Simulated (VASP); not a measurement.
# NaB3 (Pm-3m) in VASP: notebook, part 2 of 2

VASP 6.6.1. The steps go on from the part before.

## Step 3: Relaxation of cell and atoms, PBE

INCAR

```
SYSTEM = NaB3
PREC = Accurate
ENCUT = 600
EDIFF = 1E-7
ISMEAR = 0
SIGMA = 0.1
LREAL = .False.
LASPH = .True.
NELM = 100
ALGO = Fast
ISIF = 3
LWAVE = .False.
LCHARG = .False.
GGA = PE
IBRION = 2
NSW = 100
EDIFFG = -0.01
```

KPOINTS

```
Automatic mesh
0
Gamma
  14 14 14
  0 0 0
```

POSCAR

```
NaB3
1.0
    3.2970012966      0.0000000000      0.0000000000
    0.0000000000      3.2970012966      0.0000000000
    0.0000000000      0.0000000000      3.2970012966
Na B
1 3
Direct
    0.0000000000      0.0000000000      0.0000000000
    0.0000000000      0.5000000000      0.5000000000
    0.5000000000      0.0000000000      0.5000000000
    0.5000000000      0.5000000000      0.0000000000
```

Potentials or basis: VASP PAW PBE potentials, release 64 (Na_pv, B).

Command:

```
$ cat potpaw_PBE.64/Na_pv/POTCAR potpaw_PBE.64/B/POTCAR > POTCAR
$ mpirun -np 1 vasp_std > vasp.out
```

OUTCAR:

```text
SYSTEM = NaB3
   PREC = Accurate
   ENCUT = 600
   EDIFF = 1E-7
   ISMEAR = 0
   LREAL = .False.
   LASPH = .True.
   NELM = 100
   ISIF = 3
   GGA = PE
   IBRION = 2
   NSW = 100
   EDIFFG = -0.01

 ion  position               nearest neighbor table
   1  0.000  0.000  0.000-   2 2.33   3 2.33   4 2.33   2 2.33   3 2.33   2 2.33   4 2.33   2 2.33
                             3 2.33   4 2.33   3 2.33   4 2.33
   2  0.000  0.500  0.500-   1 2.33   1 2.33   1 2.33   1 2.33
   3  0.500  0.000  0.500-   1 2.33   1 2.33   1 2.33   1 2.33
   4  0.500  0.500  0.000-   1 2.33   1 2.33   1 2.33   1 2.33

  LATTYP: Found a simple cubic cell.
 ALAT       =     3.2970012966

  Lattice vectors:

 A1 = (   3.2970012966,   0.0000000000,   0.0000000000)
 A2 = (   0.0000000000,   3.2970012966,   0.0000000000)
 A3 = (   0.0000000000,   0.0000000000,   3.2970012966)

Analysis of symmetry for initial positions (statically):
=====================================================================
 Subroutine PRICEL returns:
 Original cell was already a primitive cell.

 Routine SETGRP: Setting up the symmetry group for a
 simple cubic supercell.

 Subroutine GETGRP returns: Found 48 space group operations
 (whereof 48 operations were pure point group operations)
 out of a pool of 48 trial point group operations.

The static configuration has the point symmetry O_h .

Analysis of symmetry for dynamics (positions and initial velocities):
=====================================================================
 Subroutine PRICEL returns:
 Original cell was already a primitive cell.

 Routine SETGRP: Setting up the symmetry group for a
 simple cubic supercell.

 Subroutine GETGRP returns: Found 48 space group operations
 (whereof 48 operations were pure point group operations)
 out of a pool of 48 trial point group operations.

The dynamic configuration has the point symmetry O_h .

 Subroutine INISYM returns: Found 48 space group operations
[... 134 lines left out ...]
 RMM-DIIS sequential band-by-band and
 Gauss-broadening in eV      SIGMA  =   0.10
  energy-cutoff  :      600.00
  volume of cell :       35.84
 maximum number of plane-waves:      1222
 NGX is ok and might be reduce to    28
   NGX = 13   NGY = 13   NGZ = 13

 number of electron      15.9999994 magnetization

 Free energy of the ion-electron system (eV)
  ---------------------------------------------------
  ext. energy  EPLUGINS =         0.00000000
  ---------------------------------------------------
  free energy    TOTEN  =       -14.10925953 eV

  energy without entropy =      -14.10458712  energy(sigma->0) =      -14.10692332

 E-fermi :   5.4063     XC(G=0): -11.4088

 val. band max:        5.4027462217   @ k =   0.2857   0.0000   0.0000
 cond. band min:       5.4207060130   @ k =   0.3571   0.1429   0.1429
 fundamental gap:      0.0179597913
 Fermi energy:         5.4063323677

 k-point     1 :       0.0000    0.0000    0.0000
  band No.  band energies     occupation
      1     -17.2864      2.00000
      2     -17.2864      2.00000
      3     -17.2864      2.00000
      4      -7.0856      2.00000
      5       2.8342      2.00000
      6       2.8342      2.00000
      7       2.8342      2.00000
      8       4.7201      2.00000
      9       4.7201      2.00000
     10      10.3530      0.00000
     11      10.3531      0.00000
     12      10.3535      0.00000
[... 331 lines left out ...]
 k-point    24 :       0.3571    0.2143    0.0000
  band No.  band energies     occupation
      1     -17.4035      2.00000
      2     -17.3278      2.00000
      3     -17.2628      2.00000
      4      -5.0725      2.00000
      5      -1.5730      2.00000
      6       1.2208      2.00000
      7       4.3703      2.00000
      8       4.6732      2.00000
      9       7.4045      0.00000
     10       7.8679      0.00000
     11       9.8764      0.00000
     12      10.5332      0.00000

 [... further k-points ...]

------------------------ aborting loop because EDIFF is reached ----------------------------------------

  FORCE on cell =-STRESS in cart. coord.  units (eV):
  Direction    XX          YY          ZZ          XY          YZ          ZX
  --------------------------------------------------------------------------------------
  -------------------------------------------------------------------------------------
  Total        0.0391278      0.0391278      0.0391278     -0.0000000     -0.0000000     -0.0000000
  in kB        1.7491983      1.7491983      1.7491983     -0.0000000     -0.0000000     -0.0000000
  external PRESSURE =       1.7491983 kB  Pullay stress =       0.0000000 kB

 VOLUME and BASIS-vectors are now :
 -----------------------------------------------------------------------------
  energy-cutoff  :      600.00
  volume of cell :       35.84
      direct lattice vectors                 reciprocal lattice vectors
     3.297001297  0.000000000  0.000000000     0.303305917  0.000000000  0.000000000
     0.000000000  3.297001297  0.000000000     0.000000000  0.303305917  0.000000000
     0.000000000  0.000000000  3.297001297     0.000000000  0.000000000  0.303305917

 POSITION                                       TOTAL-FORCE (eV/Angst)
 -----------------------------------------------------------------------------------
      0.00000      0.00000      0.00000         0.000000      0.000000      0.000000
      0.00000      1.64850      1.64850         0.000000      0.000000      0.000000
      1.64850      0.00000      1.64850         0.000000      0.000000      0.000000
      1.64850      1.64850      0.00000         0.000000      0.000000      0.000000
 -----------------------------------------------------------------------------------
    total drift:                               -0.000000     -0.000000     -0.000000

  FREE ENERGIE OF THE ION-ELECTRON SYSTEM (eV)
  ---------------------------------------------------
  free  energy   TOTEN  =       -14.1092595278 eV

  energy  without entropy=      -14.1045871218  energy(sigma->0) =      -14.10692332

 reached required accuracy - stopping structural energy minimisation
```

CONTCAR:

```text
NaB3
   1.00000000000000
     3.2970012966000000    0.0000000000000000    0.0000000000000000
     0.0000000000000000    3.2970012966000000    0.0000000000000000
     0.0000000000000000    0.0000000000000000    3.2970012966000000
  Na              B
     1     3
Direct
     0.0000000000000000    0.0000000000000000    0.0000000000000000
     0.0000000000000000    0.5000000000000000    0.5000000000000000
     0.5000000000000000    0.0000000000000000    0.5000000000000000
     0.5000000000000000    0.5000000000000000    0.0000000000000000

  0.00000000E+00  0.00000000E+00  0.00000000E+00
  0.00000000E+00  0.00000000E+00  0.00000000E+00
  0.00000000E+00  0.00000000E+00  0.00000000E+00
  0.00000000E+00  0.00000000E+00  0.00000000E+00
```

It took 31 s on 1 thread of AMD EPYC 9R45 (Zen 5), shared host; peak memory 0.16 GiB.

Results:

| Property | Result |
| --- | --- |
| Free energy | -14.1093 eV |
| Pressure after relaxing | 0.2 GPa |
| Band gap on the k mesh | zero (bands 8 and 9 overlap by 5.43 eV) |

Final structure:
```
Na B
1.0
     3.29700    0.00000    0.00000
     0.00000    3.29700    0.00000
     0.00000    0.00000    3.29700
Na B
1 3
Direct
  0.00000 0.00000 0.00000
  0.00000 0.50000 0.50000
  0.50000 0.00000 0.50000
  0.50000 0.50000 0.00000
```

Caveat: the relaxation stopped at its first step, so nothing moved.
